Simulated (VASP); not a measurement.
Set up this calculation in VASP 6.6.1, as the native input.

- Task: single point
- Functional: PBE
- Potentials or basis: VASP PAW PBE potentials, release 64 (Si, Mg, O)
- Cutoff: 520 eV
- k mesh: 1 × 1 × 1
- Occupations: fermi-dirac, width 0.01 eV
- Spin: no spin polarisation
- Dipole correction: no
- Further INCAR settings: ALGO = Normal; EDIFF = 1e-06; NBANDS = 77

The structure of MgSi7O15 (a cell with a defect) lies in POSCAR:

```
MgSi7O15
1.0
    0.0000000000      5.0813926200      7.0944097500
    5.0813926200      0.0000000000      7.0944097500
    5.0813926200      5.0813926200      0.0000000000
Si Mg O
7 1 15
Direct
    0.2282765397      0.2581035992      0.4468527519
    0.7417512788      0.7434815131      0.9593101519
    0.0655998815      0.6650945924      0.1192390141
    0.6243153134      0.0964468331      0.5481880622
    0.4211623595      0.8346185037      0.3650624609
    0.9473778472      0.3066623498      0.8936343909
    0.0371278439     -0.0197262553      0.2794214016
    0.5178418047      0.5297607813      0.8059364394
    0.1204851194      0.2130756817      0.6853296062
    0.5452925807      0.7626528759      0.1369528703
    1.0162380239      0.8372654335      0.2190310193
    0.4213857549      0.2556437894      0.4565387303
    0.8537011912      0.7933380146      1.0317583111
    0.2101499910      0.8468717013      0.4189206672
    0.7457286917      0.3230965196      0.9342052631
    0.0724296141      0.1411157059      0.0874023573
    0.5538134529      0.6807904548      0.5398406722
    0.3446270144      0.0749688512      0.3268505224
    0.8992317536      0.5309825077      0.8721119849
    0.2672479860      0.5689501206      0.9457732192
    0.8061801761      0.1209778585      0.4383607348
    0.0673944085      0.4853028755      0.3251635277
    0.6339383241      0.9364705461      0.7573690455
```

These files were run (other wordings do the same):

INCAR

```
ALGO = Normal
EDIFF = 1E-6
ENCUT = 520
GGA = PE
GGA_COMPAT = F
ISIF = 2
ISMEAR = -1
LASPH = T
LCHARG = F
LREAL = F
LWAVE = F
NBANDS = 77
NELM = 120
PREC = Accurate
SIGMA = 0.01
```

KPOINTS

```
k-points
0
Gamma
  1 1 1
```

Potentials or basis: VASP PAW PBE potentials, release 64 (Si, Mg, O).

The run is started by

```sh
$ cat potpaw_PBE.64/Si/POTCAR potpaw_PBE.64/Mg/POTCAR potpaw_PBE.64/O/POTCAR > POTCAR
$ mpirun -np 1 vasp_gam > vasp.out
```

Results of the run:

- Pressure: 1.8 GPa
- Largest force: 0.132 eV/Å

Caveat: the k points lie up to 0.98 Å⁻¹ apart, too coarse for converged energies, forces and pressures.

It took 2.2 min on 1 thread of Intel Xeon 8259CL, on a shared host, peak memory 0.56 GiB.
